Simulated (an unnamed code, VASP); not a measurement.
**Two plane-wave programs on Zn**

INCAR

```
PREC = Accurate
ENCUT = 600
EDIFF = 1E-6
ISMEAR = 0
SIGMA = 0.1
LREAL = False
LASPH = True
NELM = 80
ALGO = Fast
ISIF = 3
LWAVE = False
LCHARG = False
GGA = PE
IBRION = 2
NSW = 90
EDIFFG = -0.04
```

KPOINTS

```
Automatic mesh
0
Gamma
  6 6 4
```

POSCAR

```
Zn
1.0
    3.6151095483      0.0000000000      0.0000000000
   -1.8075547742      3.1307767064      0.0000000000
    0.0000000000      0.0000000000      4.1014627979
Zn
3
Direct
    0.2254000000      0.0000000000      0.3333333333
    0.0000000000      0.2254000000      0.6666666667
    0.7746000000      0.7746000000      0.0000000000
```

Input for the unnamed code:

```yaml
crystal:
  lattice:
    - [3.6151095483, 0.0, 0.0]
    - [-1.8075547742, 3.1307767064, 0.0]
    - [0.0, 0.0, 4.1014627979]
  atoms:
    - { symbol: Zn, position: [0.2254, 0.0, 0.3333333333] }
    - { symbol: Zn, position: [0.0, 0.2254, 0.6666666667] }
    - { symbol: Zn, position: [0.7746, 0.7746, 0.0] }
basis:
  ecutwfc: 420
kpoints:
  mp_grid: { grid: [6, 6, 4] }
hamiltonian:
  xc: pbe
scf:
  occupations: { method: gaussian, width: 0.1 }
  lower_state_search: "off"
output:
  forces: true
  stress: true
  eigenvalues: true
relax:
  adjacent_minimum: "off"
  f_tol: 0.04
  max_steps: 70
  cell: { stress_tol: 0.4 }
```

Alike in both runs: task relaxation of cell and atoms; functional PBE; k mesh 6 × 6 × 4; occupations gaussian, width 0.1 eV; no spin polarisation.

|  | VASP | unnamed code |
| --- | --- | --- |
| version | VASP 6.6.1 | unnamed code |
| potentials or method | VASP PAW PBE potentials, release 64 (Zn), cutoff 600 eV | scalar-relativistic, plane waves, PAW |
| valence electrons in the cell | 36 | 36 |

```csv
,VASP,unnamed code,unnamed code less VASP
"gap on the k mesh at the Fermi level, each at its own relaxed structure (eV)",none,none,-
relaxed volume (Å³/atom),18.42,16.62,-1.803
relaxed cell length with the largest relative difference (Å),4.602,4.103,-0.4988
```

A gap of «none» marks a metal or a gap that the smearing closes. One of these differences is far larger than is usual between the two programs; its cause wasn't traced.

The k mesh is coarse, so the values compare programs but aren't converged. Noted on VASP's run: the volume moved by over 15 %.
